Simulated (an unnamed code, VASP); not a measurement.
PbSe in VASP and in the unnamed code

File POSCAR:

```
PbSe
1.0
    0.0000000000      3.0696893648      3.1835748402
    3.0696893648      0.0000000000      3.1835748402
    3.0696893648      3.0696893648      0.0000000000
Pb Se
1 1
Direct
    0.0000000000      0.0000000000      0.0000000000
    0.5000000000      0.5000000000      0.5000000000
```

The input INCAR.step1:

```
PREC = Accurate
ENCUT = 520
EDIFF = 1E-5
ISMEAR = 0
SIGMA = 0.01
LREAL = F
LASPH = T
NELM = 60
ALGO = Normal
ISIF = 2
LWAVE = T
LCHARG = F
GGA = PE
NBANDS = 17
KPAR = 2
```

File INCAR.step2:

```
PREC = Accurate
ENCUT = 520
EDIFF = 1E-7
ISMEAR = 0
SIGMA = 0.01
LREAL = F
LASPH = T
NELM = 60
ALGO = Normal
ISIF = 2
LWAVE = F
LCHARG = F
GGA = PE
LHFCALC = T
HFSCREEN = 0.2079
PRECFOCK = Normal
ISTART = 1
NBANDS = 17
KPAR = 2
```

KPOINTS

```
Automatic mesh
0
Gamma
  6 6 6
```

Input for the unnamed code:

```yaml
crystal:
  lattice:
    - [0.0, 3.0696893648, 3.1835748402]
    - [3.0696893648, 0.0, 3.1835748402]
    - [3.0696893648, 3.0696893648, 0.0]
  atoms:
    - { symbol: Pb, position: [0.0, 0.0, 0.0] }
    - { symbol: Se, position: [0.5, 0.5, 0.5] }
kpoints:
  mp_grid: { grid: [6, 6, 6] }
  band_path:
    path:
      - [0.0, 0.0, 0.0]
      - [0.5, 0.0, 0.5]
      - [0.625, 0.25, 0.625]
      - [0.375, 0.375, 0.75]
      - [0.5, 0.5, 0.5]
      - [0.5, 0.25, 0.75]
      - [0.0, 0.0, 0.5]
    npoints: 1
hamiltonian:
  xc: hse06
scf:
  occupations: { method: fixed }
  n_extra_bands: 4
output:
  forces: true
  stress: true
  eigenvalues: true
  write_density: true
  write_potential: true
  elf: true
  volumetric_format: npy
```

Change from the starting cell: uniaxial_z strain +3.7%.

Alike in both runs: task single point; functional HSE06; k mesh 6 × 6 × 6; no spin polarisation.

```csv
,VASP,unnamed code
version,VASP 6.6.1,unnamed code
potentials or method,"VASP PAW PBE potentials, release 64 (Pb_d, Se)","plane waves, PAW"
plane-wave cutoff (eV),520,420
occupations,"gaussian, width 0.01 eV",fixed
valence electrons in the cell,20,30
```

```tsv
	VASP	unnamed code	unnamed code less VASP
gap on the k mesh at the Fermi level (eV)	0.83	0.82	-0.013
pressure (GPa)	-0.9	-0.9	+0.09
traceless stress, the component that is largest in VASP (GPa)	-2.31	-2.32	-0.009
```

VASP's potentials hold 20 valence electrons a cell and the unnamed code's 30, so a difference there can come from the potentials and not from the codes. The unnamed code's warnings: stress exchange threshold loose, stress scf threshold loose.

Spin-orbit coupling is off throughout.

Run times:

|  | VASP | unnamed code |
| --- | --- | --- |
| wall time | not given | 102 s |
| run on | 2 cores (one MPI rank each) | 4 threads |
| processor | Intel Xeon Platinum 8259CL (Skylake/Cascade Lake) | Arm Neoverse N1 |
| launch command | `mpirun -np 2 vasp_std > vasp.out` | `dft run input.yaml --threads 4 --pin off --max-ram 5529MiB --backend cpu --events-out ev --progress --plain --runs-dir out` |

Each time is that of a single run on a shared host, so it is rough. A run may also have computed things that aren't shown. The unnamed code was a development build. These times show the scale of the cost.
